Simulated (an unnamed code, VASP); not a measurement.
# C: VASP beside the unnamed code

The input INCAR:

```
SYSTEM = C
  ALGO = Normal
  EDIFF = 1E-6
  ENCUT = 600
  GGA = LIBXC
  GGA_COMPAT = .False.
  ISIF = 2
  ISMEAR = 1
  ISPIN = 2
  LASPH = .True.
  LCHARG = .True.
  LELF = .True.
  LIBXC1 = GGA_X_RPBE
  LIBXC2 = GGA_C_LYP
  LORBIT = 11
  LREAL = .False.
  LVHAR = .True.
  LWAVE = .False.
  MAGMOM = 0.75 -0.25 0.75 -0.25
  NBANDS = 20
  NELM = 200
  NUPDOWN = 1.0
  PREC = Accurate
  SIGMA = 0.1
```

The input KPOINTS:

```
k-points
0
Gamma
  12 12 12
  0 0 0
```

POSCAR

```
C
1.0
    1.2165213504      0.7023589292      8.1706741485
   -1.2165213504      0.7023589292      8.1706741485
    0.0000000000     -1.4047178582      8.1706741485
C
4
Direct
    0.0871730800      0.0871730800      0.0871730800
    0.7538500600      0.7538500600      0.7538500600
    0.2461499400      0.2461499400      0.2461499400
    0.9128269200      0.9128269200      0.9128269200
```

File input.yaml:

```yaml
crystal:
  lattice:
    - [1.2165213504, 0.7023589292, 8.1706741485]
    - [-1.2165213504, 0.7023589292, 8.1706741485]
    - [0.0, -1.4047178582, 8.1706741485]
  atoms:
    - { symbol: C, position: [0.08717308, 0.08717308, 0.08717308], spin: 0.75 }
    - { symbol: C, position: [0.75385006, 0.75385006, 0.75385006], spin: -0.25 }
    - { symbol: C, position: [0.24614994, 0.24614994, 0.24614994], spin: 0.75 }
    - { symbol: C, position: [0.91282692, 0.91282692, 0.91282692], spin: -0.25 }
kpoints:
  mp_grid: { grid: [12, 12, 12] }
scf:
  occupations: { method: cold, width: 0.1 }
hamiltonian:
  xc: { exchange: rpbe, correlation: lyp }
  pseudopotentials: { kind: all_electron, lapw: { basis_error: 0.001 } }
magnetization:
  spin_polarized: true
  initial_magnetization: 1.0
  spin_locking: { lock_magnetization: hard }
output:
  forces: true
  stress: true
  eigenvalues: true
```

Change from the starting cell: volume scaled by 0.96.

Alike in both runs: task single point; functional rpbe exchange, lyp correlation; k mesh 12 × 12 × 12; collinear spin; fixed moment 1 μB.

|  | VASP | unnamed code |
| --- | --- | --- |
| version | VASP 6.6.1 | unnamed code |
| potentials or method | VASP PAW PBE potentials, release 64 (C), cutoff 600 eV | all-electron LAPW, scalar-relativistic |
| occupations | methfessel-paxton of order 1, width 0.1 eV | cold, width 0.1 eV |

The unnamed code gave:

```
pressure (GPa)                                                : 19.8
traceless stress, the component that is largest in VASP (GPa) : -19.13
rms of the force components (eV/Å)                            : 0.005
size of the moment on the site where the two differ most (μB) : 0.11
```

Which values does VASP return?

Pressure (GPa): 19.5; traceless stress, the component that is largest in VASP (GPa): -19.17; rms of the force components (eV/Å): 0.005; size of the moment on the site where the two differ most (μB): 0.13.

VASP's potentials were made for PBE, not for rpbe exchange, lyp correlation. Site moments also hang on the region over which each program counts them. Atom by atom the forces differ by 0.001 eV/Å (rms over components). The unnamed code ran all-electron here, and VASP with PAW potentials.

Cost of the runs:

- unnamed code: 118 s of wall time on 2 threads of an Intel Xeon 6975P-C (Granite Rapids), started by `dft run input.yaml --threads 2 --pin off --max-ram 5120MiB --backend cpu --events-out ev --progress --plain --runs-dir out`.

Each run was timed once on a shared host, so it is rough. A time includes anything else that the run computed. The unnamed code was a development build.
